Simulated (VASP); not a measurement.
# W in VASP: single point with PBE

Aim: the single point of W with PBE.

Program: VASP 6.6.1. These are calculated values, not measurements. Logs are shortened: lines on timing, memory, paths and dates and some standing lists are left out, and cuts for length are marked.

**1. The cell of the first run**

The cell holds a slab with vacuum, 4 atoms: a = 2.867 Å, b = 2.867 Å, c = 28.281 Å, α = 90.00°, β = 90.00°, γ = 109.47°.

**2. Single point, PBE**

Contents of INCAR:

```
ALGO     = Normal         # electronic algorithm
DIPOL    = 0.5 0.5 0.650
EDIFF    = 1E-6           # SCF threshold, eV
ENCUT    = 400            # plane-wave cutoff, eV
GGA      = PE             # functional
GGA_COMPAT= False        
IDIPOL   = 3            
ISIF     = 2              # what is computed and relaxed
ISMEAR   = 1              # smearing method
LASPH    = True           # aspherical terms in the spheres
LCHARG   = False          # write CHGCAR
LDIPOL   = True         
LREAL    = False          # projectors in reciprocal space
LWAVE    = False          # write WAVECAR
NBANDS   = 36             # bands
NELM     = 120            # most SCF steps
NELMDL   = -8           
PREC     = Accurate       # precision mode
SIGMA    = 0.1            # smearing width, eV
```

Contents of KPOINTS:

```
k-points
0
Gamma
  12 12 1
```

Contents of POSCAR:

```
W
1.0
    2.8674682476     -0.0000000080      0.0000000000
   -0.9558227568      2.7034749876      0.0000000000
    0.0000000000      0.0000000000     28.2812011515
W
4
Direct
    0.9991065146      0.0008934854      0.5360319422
    0.4995141799      0.5004858201      0.6122305840
    1.0000846147     -0.0000846147      0.6897148184
    0.4998122339      0.5001877661      0.7630644560
```

Potentials or basis: VASP PAW PBE potentials, release 64 (W_sv).

The run is started by

```sh
$ cat potpaw_PBE.64/W_sv/POTCAR > POTCAR
$ mpirun -np 1 vasp_std > vasp.out
```

OUTCAR:

```text
EDIFF = 1E-6
   ENCUT = 400
   GGA = PE
   ISIF = 2
   ISMEAR = 1
   LASPH = True
   LREAL = False
   NELM = 120
   NELMDL = -8
   PREC = Accurate

 ion  position               nearest neighbor table
   1  0.999  0.001  0.536-   2 2.72   2 2.72   2 3.18   2 3.18
   2  0.500  0.500  0.612-   1 2.72   1 2.72   3 2.75   3 2.75   1 3.18   1 3.18   3 3.20   3 3.21

   3  0.000  1.000  0.690-   4 2.65   4 2.65   2 2.75   2 2.75   4 3.13   4 3.13   2 3.20   2 3.21

   4  0.500  0.500  0.763-   3 2.65   3 2.65   3 3.13   3 3.13

  LATTYP: Found a base centered orthorhombic cell.
 ALAT       =     3.3110671162
 B/A-ratio  =     1.4142135708
 C/A-ratio  =     8.5414158515

  Lattice vectors:

 A1 = (   2.8674682476,  -0.0000000080,   0.0000000000)
 A2 = (  -0.9558227568,   2.7034749876,   0.0000000000)
 A3 = (   0.0000000000,   0.0000000000,  28.2812011515)

Analysis of symmetry for initial positions (statically):
=====================================================================
 Subroutine PRICEL returns:
 Original cell was already a primitive cell.

 Routine SETGRP: Setting up the symmetry group for a
 base centered orthorhombic supercell.

 Subroutine GETGRP returns: Found  2 space group operations
 (whereof  2 operations were pure point group operations)
 out of a pool of  8 trial point group operations.

The static configuration has the point symmetry C_1h.

Analysis of symmetry for dynamics (positions and initial velocities):
=====================================================================
 Subroutine PRICEL returns:
 Original cell was already a primitive cell.

 Routine SETGRP: Setting up the symmetry group for a
 base centered orthorhombic supercell.

 Subroutine GETGRP returns: Found  2 space group operations
 (whereof  2 operations were pure point group operations)
 out of a pool of  8 trial point group operations.

The dynamic configuration has the point symmetry C_1h.

 Subroutine INISYM returns: Found  2 space group operations
 (whereof  2 operations are pure point group operations),
 and found     1 'primitive' translations

----------------------------------------------------------------------------------------

                                     Primitive cell

  volume of cell :     219.2395

  direct lattice vectors                    reciprocal lattice vectors
     2.867468248 -0.000000008  0.000000000     0.348739695  0.123298103  0.000000000
    -0.955822757  2.703474988  0.000000000     0.000000001  0.369894305  0.000000000
     0.000000000  0.000000000 28.281201151     0.000000000  0.000000000  0.035359177

  length of vectors
     2.867468248  2.867468248 28.281201151     0.369894305  0.369894305  0.035359177

  position of ions in fractional coordinates (direct lattice)
     0.999106515  0.000893485  0.536031942
     0.499514180  0.500485820  0.612230584
     0.000084615  0.999915385  0.689714818
     0.499812234  0.500187766  0.763064456

  ion indices of the primitive-cell ions
   primitive index   ion index
                 1           1
                 2           2
                 3           3
                 4           4

----------------------------------------------------------------------------------------

 KPOINTS: k-points

Automatic generation of k-mesh.
 Grid dimensions read from file:
 generate k-points for:   12   12    1

 Generating k-lattice:

  Cartesian coordinates                     Fractional coordinates (reciprocal lattice)
     0.029061641  0.010274842  0.000000000     0.083333333  0.000000000  0.000000000
     0.000000000  0.030824525  0.000000000    -0.000000000  0.083333333  0.000000000
     0.000000000  0.000000000  0.035359177     0.000000000  0.000000000  1.000000000

  Length of vectors
     0.030824525  0.030824525  0.035359177

  Shift w.r.t. Gamma in fractional coordinates (k-lattice)
     0.000000000  0.000000000  0.000000000

 Subroutine IBZKPT returns following result:
 ===========================================

 Found     43 irreducible k-points:

 Following reciprocal coordinates:
            Coordinates               Weight
  0.000000  0.000000  0.000000      1.000000
  0.083333 -0.000000  0.000000      4.000000
  0.166667  0.000000  0.000000      4.000000
  0.250000 -0.000000  0.000000      4.000000
  0.333333 -0.000000  0.000000      4.000000
  0.416667 -0.000000  0.000000      4.000000
[... 16 lines left out ...]
  0.500000  0.166667  0.000000      4.000000
 -0.416667  0.166667  0.000000      4.000000
 [... further k-points ...]
   k-points           NKPTS =     43   k-points in BZ     NKDIM =     43   number of bands    NBANDS=     36
   number of dos      NEDOS =    301   number of ions     NIONS =      4
   total plane-waves  NPLWV =  76800
   dimension x,y,z NGX =    20 NGY =   20 NGZ =  192
   dimension x,y,z NGXF=    40 NGYF=   40 NGZF=  384
   ions per type =               4
   NGX,Y,Z   is equivalent  to a cutoff of  11.60, 11.60, 11.29 a.u.
   NGXF,Y,Z  is equivalent  to a cutoff of  23.19, 23.19, 22.57 a.u.
 SYSTEM =  unknown system
   PREC   = accura    normal or accurate (medium, high low for compatibility)
   ISTART =      0    job   : 0-new  1-cont  2-samecut
   ICHARG =      2    charge: 1-file 2-atom 10-const
   ISPIN  =      1    spin polarized calculation?
   LNONCOLLINEAR =      F non collinear calculations
   LSORBIT =      F    spin-orbit coupling
   LASPH  =      T    aspherical Exc in radial PAW
   ENCUT  =  400.0 eV  29.40 Ry    5.42 a.u.   4.68  4.68 46.12*2*pi/ulx,y,z
   NELM   =    120;   NELMIN=  2; NELMDL= -8     # of ELM steps
   EDIFF  = 0.1E-05   stopping-criterion for ELM
   LREAL  =      F    real-space projection
   EDIFFG = 0.1E-04   stopping-criterion for IOM
   NSW    =      0    number of steps for IOM
   IBRION =     -1    ionic relax: 0-MD 1-quasi-New 2-CG
   NFREE  =      0    steps in history (QN), initial steepest desc. (CG)
   ISIF   =      2    stress and relaxation
   ISYM   =      2    0-nonsym 1-usesym 2-fastsym
   POTIM  = 0.5000    time-step for ionic-motion
   TEBEG  =    0.0;   TEEND  =   0.0 temperature during run
   PSTRESS=    0.0 pullay stress
   NELECT =      56.0000    total number of electrons
   NUPDOWN=      -1.0000    fix difference up-down
   EMIN   =  10.00;   EMAX   =-10.00  energy-range for DOS
   EFERMI =   0.00;   METHOD = LEGACY
   ISMEAR =     1;   SIGMA  =   0.10  broadening in eV -4-tet -1-fermi 0-gaus
   EFERMI_NEDOS =   21; number of points for ismear=-14 and -15
   IALGO  =     38    algorithm
   IMIX   =      4    mixing-type and parameters
     AMIX     =   0.40;   BMIX     =  1.00
     AMIX_MAG =   1.60;   BMIX_MAG =  1.00
  volume/ion in A,a.u.               =      54.81       369.88
  Fermi-wavevector in a.u.,A,eV,Ry     =   1.038719  1.962893 14.679819  1.078936
  Thomas-Fermi vector in A             =   2.173216
   LORBIT       =      0    0 simple, 1 ext, 2 COOP (PROOUT), +10 PAW based schemes
   GGA     = PE    functional components
   LHFCALC =     F    Hartree Fock is set to
   AEXX    =    0.0000 exact exchange contribution
   IVDW    =     0    specifies the selected vdW correction
   LEPSILON=     F    determine dielectric tensor
   LRPA    =     F    only Hartree local field effects (RPA)
 non-spin polarized calculation
 Methfessel and Paxton  Order N= 1 SIGMA  =   0.10
  energy-cutoff  :      400.00
  volume of cell :      219.24
 maximum number of plane-waves:      4029
   NGX =  9   NGY =  9   NGZ = 93

 dipolmoment           0.000000      0.000000      0.000142 electrons x Angstroem

 number of electron      56.0000001 magnetization

 dipolmoment           0.000000      0.000000     -0.003510 electrons x Angstroem

 Free energy of the ion-electron system (eV)
  ---------------------------------------------------
  ext. energy  EPLUGINS =         0.00000000
  ---------------------------------------------------
  free energy    TOTEN  =       -48.29119145 eV

  energy without entropy =      -48.28993403  energy(sigma->0) =      -48.29077231

 E-fermi :   0.0465     XC(G=0):  -4.8563

 val. band max:        0.0414625332   @ k =   0.3333   0.1667   0.0000
 cond. band min:       0.0526446022   @ k =   0.4167  -0.0000   0.0000
 fundamental gap:      0.0111820690
 Fermi energy:         0.0464949822

 k-point     1 :       0.0000    0.0000    0.0000
  band No.  band energies     occupation
      1     -74.2247      2.00000
      2     -74.1603      2.00000
      3     -74.0887      2.00000
      4     -74.0292      2.00000
      5     -38.8965      2.00000
      6     -38.6290      2.00000
[... 28 lines left out ...]
     35       1.9998     -0.00000
     36       2.2012      0.00000

 k-point     2 :       0.0833   -0.0000    0.0000
  band No.  band energies     occupation
      1     -74.2207      2.00000
      2     -74.1575      2.00000
      3     -74.0871      2.00000
      4     -74.0279      2.00000
      5     -38.8797      2.00000
      6     -38.6411      2.00000
[... 28 lines left out ...]
     35       2.1143      0.00000
     36       2.2936      0.00000

 k-point     3 :       0.1667    0.0000    0.0000
  band No.  band energies     occupation
      1     -74.2095      2.00000
      2     -74.1497      2.00000
      3     -74.0827      2.00000
      4     -74.0244      2.00000
      5     -38.8331      2.00000
      6     -38.6793      2.00000
[... 28 lines left out ...]
     35       2.0417     -0.00000
     36       2.3177      0.00000
[... 742 lines left out ...]
 k-point    23 :       0.5000    0.1667    0.0000
  band No.  band energies     occupation
      1     -74.1571      2.00000
      2     -74.1129      2.00000
      3     -74.0567      2.00000
      4     -74.0016      2.00000
      5     -38.8668      2.00000
      6     -38.8192      2.00000
[... 28 lines left out ...]
     35       3.9478      0.00000
     36       4.0217      0.00000

 k-point    24 :      -0.4167    0.1667    0.0000
  band No.  band energies     occupation
      1     -74.1672      2.00000
      2     -74.1165      2.00000
      3     -74.0570      2.00000
      4     -74.0006      2.00000
      5     -38.8170      2.00000
      6     -38.7549      2.00000
[... 28 lines left out ...]
     35       3.5785      0.00000
     36       3.8555      0.00000

 [... further k-points ...]

------------------------ aborting loop because EDIFF is reached ----------------------------------------

 vacuum level on the upper side and lower side of the slab       (xc-potential included)        -0.048         0.032

  FORCE on cell =-STRESS in cart. coord.  units (eV):
  Direction    XX          YY          ZZ          XY          YZ          ZX
  --------------------------------------------------------------------------------------
  -------------------------------------------------------------------------------------
  Total      -10.6498140    -11.5071882     -1.0102337     -1.2125102      0.0096289     -0.0136173
  in kB      -77.8276258    -84.0932187     -7.3826725     -8.8608865      0.0703669     -0.0995139
  external PRESSURE =     -56.4345057 kB  Pullay stress =       0.0000000 kB

 VOLUME and BASIS-vectors are now :
 -----------------------------------------------------------------------------
  energy-cutoff  :      400.00
  volume of cell :      219.24
      direct lattice vectors                 reciprocal lattice vectors
     2.867468248 -0.000000008  0.000000000     0.348739695  0.123298103  0.000000000
    -0.955822757  2.703474988  0.000000000     0.000000001  0.369894305  0.000000000
     0.000000000  0.000000000 28.281201151     0.000000000  0.000000000  0.035359177

 POSITION                                       TOTAL-FORCE (eV/Angst)
 -----------------------------------------------------------------------------------
      2.86405      0.00242     15.15963         0.004180     -0.002956      0.598620
      0.95397      1.35305     17.31462         0.002582     -0.001826     -0.697216
     -0.95550      2.70325     19.50596        -0.011612      0.008211      0.042755
      0.95510      1.35225     21.58038         0.004850     -0.003429      0.055841
 -----------------------------------------------------------------------------------
    total drift:                                0.000073     -0.000052     -0.000221

  FREE ENERGIE OF THE ION-ELECTRON SYSTEM (eV)
  ---------------------------------------------------
  free  energy   TOTEN  =       -48.2911914520 eV

  energy  without entropy=      -48.2899340271  energy(sigma->0) =      -48.29077231

 vacuum level on the upper side and lower side of the slab         4.716         4.798
```

Wall time 7.9 min (1 thread of Intel Xeon 8481C, shared host); peak memory 0.34 GiB.

What came out:

```yaml
Free_energy: -48.2912 eV
Largest_force: 0.697 eV/Å
Band_gap_on_the_k_mesh: zero (bands 28 and 29 overlap by 1.67 eV)
```

Forces in eV/Å, atoms in the order of the input:
```
W    0.004 -0.003  0.599
W    0.003 -0.002 -0.697
W   -0.012  0.008  0.043
W    0.005 -0.003  0.056
```

Levels at points of the mesh, in eV from the Fermi level:
| k point | band 25 | band 26 | band 27 | band 28 | band 29 | band 30 | band 31 | band 32 |
| --- | --- | --- | --- | --- | --- | --- | --- | --- |
| (0.00, 0.00, 0.00) | -1.39 | -0.93 | -0.89 | -0.82 | -0.08 | 0.18 | 1.01 | 1.39 |
| (0.50, 0.00, 0.00) | -1.45 | -1.42 | 0.48 | 0.50 | 1.54 | 1.56 | 1.67 | 1.74 |
| (0.50, 0.50, 0.00) | -1.63 | 0.71 | 0.73 | 1.09 | 1.10 | 1.55 | 2.22 | 3.39 |

Caveat: spin-orbit coupling is left out, which moves the levels of the heavy elements.
